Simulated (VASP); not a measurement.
# Hf3S5 (Cmcm) in VASP: single point with PBE

Aim: the single point of Hf3S5 with PBE.

Everything below comes from runs of VASP 6.6.1. Logs are shortened: lines on timing, memory, paths and dates and some standing lists are left out, and cuts for length are marked.

## Step 1: The cell of the first run

The structure is orthorhombic, space group Cmcm (No. 63). The conventional cell has a = 5.071 Å, b = 11.557 Å, c = 12.213 Å, α = 90.00°, β = 90.00°, γ = 90.00°. Hf (site symmetry m) has 6 S at 2.50 to 2.64 Å within 3.3 Å. Within 3.3 Å of Hf (site symmetry m2m) lie 6 S at 2.46 to 2.65 Å. S (site symmetry m) has 3 Hf at 2.46 to 2.58 Å and 2 S at 3.13 to 3.17 Å within 3.3 Å. S (site symmetry m) has 4 Hf at 2.55 to 2.65 Å and 9 S at 3.46 to 3.76 Å within 3.8 Å. Within 3.6 Å of S (site symmetry m2m) lie 4 Hf at 2.57 to 2.64 Å and 4 S at 3.52 Å.

## Step 2: Single point, PBE

INCAR

```
ALGO     = Fast           # electronic algorithm
EDIFF    = 1E-6           # SCF threshold, eV
ENCUT    = 520            # plane-wave cutoff, eV
GGA      = PE             # functional
ISIF     = 2              # what is computed and relaxed
ISMEAR   = 0              # smearing method
LASPH    = True           # aspherical terms in the spheres
LCHARG   = False          # write CHGCAR
LREAL    = Auto         
LWAVE    = False          # write WAVECAR
NBANDS   = 74             # bands
NELM     = 80             # most SCF steps
PREC     = Accurate       # precision mode
SIGMA    = 0.1            # smearing width, eV
```

KPOINTS

```
k-points
0
Gamma
  8 8 4
```

POSCAR

```
Hf3S5
1.0
    2.5356416030     -5.7786852375      0.0000000000
    2.5356416030      5.7786852375      0.0000000000
    0.0000000000      0.0000000000     12.2127552303
Hf S
6 10
Direct
    0.1622060672      0.8377939328      0.4479119214
    0.1622060672      0.8377939328      0.0520880786
    0.7874949982      0.2125050018      0.2500000000
    0.8377939328      0.1622060672      0.5520880786
    0.8377939328      0.1622060672      0.9479119214
    0.2125050018      0.7874949982      0.7500000000
    0.9518498769      0.0481501231      0.3782807510
    0.9518498769      0.0481501231      0.1217192490
    0.6568592537      0.3431407463      0.4279980328
    0.6568592537      0.3431407463      0.0720019672
    0.0481501231      0.9518498769      0.6217192490
    0.0481501231      0.9518498769      0.8782807510
    0.3431407463      0.6568592537      0.9279980328
    0.3431407463      0.6568592537      0.5720019672
    0.7465772580      0.2534227420      0.7500000000
    0.2534227420      0.7465772580      0.2500000000
```

Potentials or basis: VASP PAW PBE potentials, release 64 (Hf_pv, S).

The run is started by

```
$ cat potpaw_PBE.64/Hf_pv/POTCAR potpaw_PBE.64/S/POTCAR > POTCAR
$ mpirun -np 1 vasp_std > vasp.out
```

OUTCAR:

```text
EDIFF = 1E-6
   ENCUT = 520
   GGA = PE
   ISIF = 2
   ISMEAR = 0
   LASPH = True
   LREAL = Auto
   NELM = 80
   PREC = Accurate

 ion  position               nearest neighbor table
   1  0.162  0.838  0.448-  11 2.50   9 2.55   9 2.55   7 2.58  14 2.58  16 2.64   4 3.49   4 3.49
                             6 3.73   3 3.79   3 3.79
   2  0.162  0.838  0.052-  12 2.50  10 2.55  10 2.55   8 2.58  13 2.58  16 2.64   5 3.49   5 3.49
                             6 3.73   3 3.79   3 3.79
   3  0.787  0.213  0.250-   7 2.46   8 2.46  16 2.57  16 2.57  10 2.65   9 2.65   5 3.73   4 3.73
                             1 3.79   1 3.79   2 3.79   2 3.79
   4  0.838  0.162  0.552-   7 2.50  14 2.55  14 2.55  11 2.58   9 2.58  15 2.64   1 3.49   1 3.49
                             3 3.73   6 3.79   6 3.79
   5  0.838  0.162  0.948-   8 2.50  13 2.55  13 2.55  12 2.58  10 2.58  15 2.64   2 3.49   2 3.49
                             3 3.73   6 3.79   6 3.79
   6  0.213  0.787  0.750-  11 2.46  12 2.46  15 2.57  15 2.57  14 2.65  13 2.65   2 3.73   1 3.73
                             4 3.79   4 3.79   5 3.79   5 3.79
   7  0.952  0.048  0.378-   3 2.46   4 2.50   1 2.58
   8  0.952  0.048  0.122-   3 2.46   5 2.50   2 2.58
   9  0.657  0.343  0.428-   1 2.55   1 2.55   4 2.58   3 2.65
  10  0.657  0.343  0.072-   2 2.55   2 2.55   5 2.58   3 2.65
  11  0.048  0.952  0.622-   6 2.46   1 2.50   4 2.58
  12  0.048  0.952  0.878-   6 2.46   2 2.50   5 2.58
  13  0.343  0.657  0.928-   5 2.55   5 2.55   2 2.58   6 2.65
  14  0.343  0.657  0.572-   4 2.55   4 2.55   1 2.58   6 2.65
  15  0.747  0.253  0.750-   6 2.57   6 2.57   5 2.64   4 2.64
  16  0.253  0.747  0.250-   3 2.57   3 2.57   2 2.64   1 2.64

  LATTYP: Found a base centered orthorhombic cell.
 ALAT       =     5.0712832060
 B/A-ratio  =     2.2789834457
 C/A-ratio  =     2.4082179469

  Lattice vectors:

 A1 = (   2.5356416030,  -5.7786852375,   0.0000000000)
 A2 = (   2.5356416030,   5.7786852375,   0.0000000000)
 A3 = (   0.0000000000,   0.0000000000,  12.2127552303)

Analysis of symmetry for initial positions (statically):
=====================================================================
 Subroutine PRICEL returns:
 Original cell was already a primitive cell.

 Routine SETGRP: Setting up the symmetry group for a
 base centered orthorhombic supercell.

 Subroutine GETGRP returns: Found  8 space group operations
 (whereof  4 operations were pure point group operations)
 out of a pool of  8 trial point group operations.

The static configuration has the point symmetry C_2h.
 The point group associated with its full space group is D_2h.

Analysis of symmetry for dynamics (positions and initial velocities):
=====================================================================
 Subroutine PRICEL returns:
 Original cell was already a primitive cell.

 Routine SETGRP: Setting up the symmetry group for a
 base centered orthorhombic supercell.

 Subroutine GETGRP returns: Found  8 space group operations
 (whereof  4 operations were pure point group operations)
 out of a pool of  8 trial point group operations.

The dynamic configuration has the point symmetry C_2h.
 The point group associated with its full space group is D_2h.

 Subroutine INISYM returns: Found  8 space group operations
 (whereof  4 operations are pure point group operations),
 and found     1 'primitive' translations

----------------------------------------------------------------------------------------

                                     Primitive cell

  volume of cell :     357.8991

  direct lattice vectors                    reciprocal lattice vectors
     2.535641603 -5.778685238  0.000000000     0.197188751 -0.086524872  0.000000000
     2.535641603  5.778685238  0.000000000     0.197188751  0.086524872  0.000000000
     0.000000000  0.000000000 12.212755230     0.000000000  0.000000000  0.081881605

  length of vectors
     6.310521485  6.310521485 12.212755230     0.215336845  0.215336845  0.081881605

  position of ions in fractional coordinates (direct lattice)
     0.162206067  0.837793933  0.447911921
     0.162206067  0.837793933  0.052088079
     0.787494998  0.212505002  0.250000000
     0.837793933  0.162206067  0.552088079
     0.837793933  0.162206067  0.947911921
     0.212505002  0.787494998  0.750000000
[... 8 lines left out ...]
     0.746577258  0.253422742  0.750000000
     0.253422742  0.746577258  0.250000000

  ion indices of the primitive-cell ions
   primitive index   ion index
                 1           1
                 2           2
                 3           3
                 4           4
                 5           5
                 6           6
[... 8 lines left out ...]
                15          15
                16          16

----------------------------------------------------------------------------------------

 KPOINTS: k-points

Automatic generation of k-mesh.
 Grid dimensions read from file:
 generate k-points for:    8    8    4

 Generating k-lattice:

  Cartesian coordinates                     Fractional coordinates (reciprocal lattice)
     0.024648594 -0.010815609  0.000000000     0.125000000 -0.000000000  0.000000000
     0.024648594  0.010815609  0.000000000    -0.000000000  0.125000000  0.000000000
     0.000000000  0.000000000  0.020470401     0.000000000  0.000000000  0.250000000

  Length of vectors
     0.026917106  0.026917106  0.020470401

  Shift w.r.t. Gamma in fractional coordinates (k-lattice)
     0.000000000  0.000000000  0.000000000

 Subroutine IBZKPT returns following result:
 ===========================================

 Found     63 irreducible k-points:

 Following reciprocal coordinates:
            Coordinates               Weight
  0.000000  0.000000  0.000000      1.000000
  0.125000 -0.000000  0.000000      4.000000
  0.250000 -0.000000  0.000000      4.000000
  0.375000  0.000000  0.000000      4.000000
  0.500000 -0.000000  0.000000      2.000000
  0.125000  0.125000  0.000000      2.000000
[... 16 lines left out ...]
  0.125000 -0.000000  0.250000      8.000000
  0.250000 -0.000000  0.250000      8.000000
 [... further k-points ...]
   k-points           NKPTS =     63   k-points in BZ     NKDIM =     63   number of bands    NBANDS=     74
   number of dos      NEDOS =    301   number of ions     NIONS =     16
   total plane-waves  NPLWV = 221184
   dimension x,y,z NGX =    48 NGY =   48 NGZ =   96
   dimension x,y,z NGXF=    96 NGYF=   96 NGZF=  192
   ions per type =               6  10
   NGX,Y,Z   is equivalent  to a cutoff of  12.65, 12.65, 13.07 a.u.
   NGXF,Y,Z  is equivalent  to a cutoff of  25.29, 25.29, 26.14 a.u.
 SYSTEM =  unknown system
   PREC   = accura    normal or accurate (medium, high low for compatibility)
   ISTART =      0    job   : 0-new  1-cont  2-samecut
   ICHARG =      2    charge: 1-file 2-atom 10-const
   ISPIN  =      1    spin polarized calculation?
   LNONCOLLINEAR =      F non collinear calculations
   LSORBIT =      F    spin-orbit coupling
   LASPH  =      T    aspherical Exc in radial PAW
   ENCUT  =  520.0 eV  38.22 Ry    6.18 a.u.  11.73 11.73 22.71*2*pi/ulx,y,z
   NELM   =     80;   NELMIN=  2; NELMDL= -5     # of ELM steps
   EDIFF  = 0.1E-05   stopping-criterion for ELM
   LREAL  =      T    real-space projection
   EDIFFG = 0.1E-04   stopping-criterion for IOM
   NSW    =      0    number of steps for IOM
   IBRION =     -1    ionic relax: 0-MD 1-quasi-New 2-CG
   NFREE  =      0    steps in history (QN), initial steepest desc. (CG)
   ISIF   =      2    stress and relaxation
   ISYM   =      2    0-nonsym 1-usesym 2-fastsym
   POTIM  = 0.5000    time-step for ionic-motion
   TEBEG  =    0.0;   TEEND  =   0.0 temperature during run
   PSTRESS=    0.0 pullay stress
   NELECT =     120.0000    total number of electrons
   NUPDOWN=      -1.0000    fix difference up-down
   EMIN   =  10.00;   EMAX   =-10.00  energy-range for DOS
   EFERMI =   0.00;   METHOD = LEGACY
   ISMEAR =     0;   SIGMA  =   0.10  broadening in eV -4-tet -1-fermi 0-gaus
   EFERMI_NEDOS =   21; number of points for ismear=-14 and -15
   IALGO  =     68    algorithm
   IMIX   =      4    mixing-type and parameters
     AMIX     =   0.40;   BMIX     =  1.00
     AMIX_MAG =   1.60;   BMIX_MAG =  1.00
  volume/ion in A,a.u.               =      22.37       150.95
  Fermi-wavevector in a.u.,A,eV,Ry     =   1.137318  2.149218 17.599015  1.293491
  Thomas-Fermi vector in A             =   2.274023
   LORBIT       =      0    0 simple, 1 ext, 2 COOP (PROOUT), +10 PAW based schemes
   GGA     = PE    functional components
   LHFCALC =     F    Hartree Fock is set to
   AEXX    =    0.0000 exact exchange contribution
   IVDW    =     0    specifies the selected vdW correction
   LEPSILON=     F    determine dielectric tensor
   LRPA    =     F    only Hartree local field effects (RPA)
 non-spin polarized calculation
 RMM-DIIS sequential band-by-band and
 Gauss-broadening in eV      SIGMA  =   0.10
  energy-cutoff  :      520.00
  volume of cell :      357.90
 maximum number of plane-waves:      9682
   NGX = 23   NGY = 23   NGZ = 45

 number of electron     119.9999997 magnetization

 Free energy of the ion-electron system (eV)
  ---------------------------------------------------
  ext. energy  EPLUGINS =         0.00000000
  ---------------------------------------------------
  free energy    TOTEN  =      -123.91028233 eV

  energy without entropy =     -123.86807298  energy(sigma->0) =     -123.88917765

 E-fermi :   5.1278     XC(G=0):  -9.6599

 val. band max:        5.1253310575   @ k =   0.1250   0.1250   0.0000
 cond. band min:       5.1297192776   @ k =   0.2500   0.2500   0.0000
 fundamental gap:      0.0043882201
 Fermi energy:         5.1277506479

 k-point     1 :       0.0000    0.0000    0.0000
  band No.  band energies     occupation
      1     -27.2001      2.00000
      2     -27.1966      2.00000
      3     -27.1735      2.00000
      4     -27.1726      2.00000
      5     -27.1719      2.00000
      6     -27.1575      2.00000
[... 64 lines left out ...]
     71       6.6533      0.00000
     72       6.7548      0.00000
[... 1723 lines left out ...]
     71       6.8360      0.00000
     72       7.0517      0.00000

 [... further k-points ...]

 [bands above 72 left out]

------------------------ aborting loop because EDIFF is reached ----------------------------------------

  FORCE on cell =-STRESS in cart. coord.  units (eV):
  Direction    XX          YY          ZZ          XY          YZ          ZX
  --------------------------------------------------------------------------------------
  -------------------------------------------------------------------------------------
  Total       -1.1802054     -1.2724920     -1.3588683      0.0000000      0.0000000      0.0000000
  in kB       -5.2833286     -5.6964603     -6.0831341      0.0000000      0.0000000      0.0000000
  external PRESSURE =      -5.6876410 kB  Pullay stress =       0.0000000 kB

 VOLUME and BASIS-vectors are now :
 -----------------------------------------------------------------------------
  energy-cutoff  :      520.00
  volume of cell :      357.90
      direct lattice vectors                 reciprocal lattice vectors
     2.535641603 -5.778685238  0.000000000     0.197188751 -0.086524872  0.000000000
     2.535641603  5.778685238  0.000000000     0.197188751  0.086524872  0.000000000
     0.000000000  0.000000000 12.212755230     0.000000000  0.000000000  0.081881605

 POSITION                                       TOTAL-FORCE (eV/Angst)
 -----------------------------------------------------------------------------------
      2.53564      3.90401      5.47024         0.000000      0.009813      0.016590
      2.53564      3.90401      0.63614         0.000000      0.009813     -0.016590
      2.53564     -3.32269      3.05319         0.000000     -0.017264      0.000000
      2.53564     -3.90401      6.74252         0.000000     -0.009813     -0.016590
      2.53564     -3.90401     11.57662         0.000000     -0.009813      0.016590
      2.53564      3.32269      9.15957         0.000000      0.017264      0.000000
[... 8 lines left out ...]
      2.53564     -2.84978      9.15957         0.000000     -0.012696      0.000000
      2.53564      2.84978      3.05319         0.000000      0.012696      0.000000
 -----------------------------------------------------------------------------------
    total drift:                               -0.000000      0.000000     -0.000000

  FREE ENERGIE OF THE ION-ELECTRON SYSTEM (eV)
  ---------------------------------------------------
  free  energy   TOTEN  =      -123.9102823261 eV

  energy  without entropy=     -123.8680729825  energy(sigma->0) =     -123.88917765
```

Run time: 2.5 h. Hardware: 1 thread of Oxide Virtual Turin-like, shared host; peak memory 1.1 GiB.

Results:

```yaml
Free_energy: -123.9103 eV
Pressure: -0.6 GPa
Largest_force: 0.041 eV/Å
Band_gap_on_the_k_mesh: zero (bands 60 and 61 overlap by 1.15 eV)
```

Forces on the atoms (eV/Å):
```
Hf   0.000  0.010  0.017
Hf   0.000  0.010 -0.017
Hf   0.000 -0.017  0.000
Hf   0.000 -0.010 -0.017
Hf   0.000 -0.010  0.017
Hf   0.000  0.017  0.000
S    0.000  0.023  0.018
S    0.000  0.023 -0.018
S    0.000 -0.041  0.005
S    0.000 -0.041 -0.005
S    0.000 -0.023 -0.018
S    0.000 -0.023  0.018
S    0.000  0.041  0.005
S    0.000  0.041 -0.005
S    0.000 -0.013  0.000
S    0.000  0.013  0.000
```

Caveat: spin-orbit coupling is left out, which moves the levels of the heavy elements.
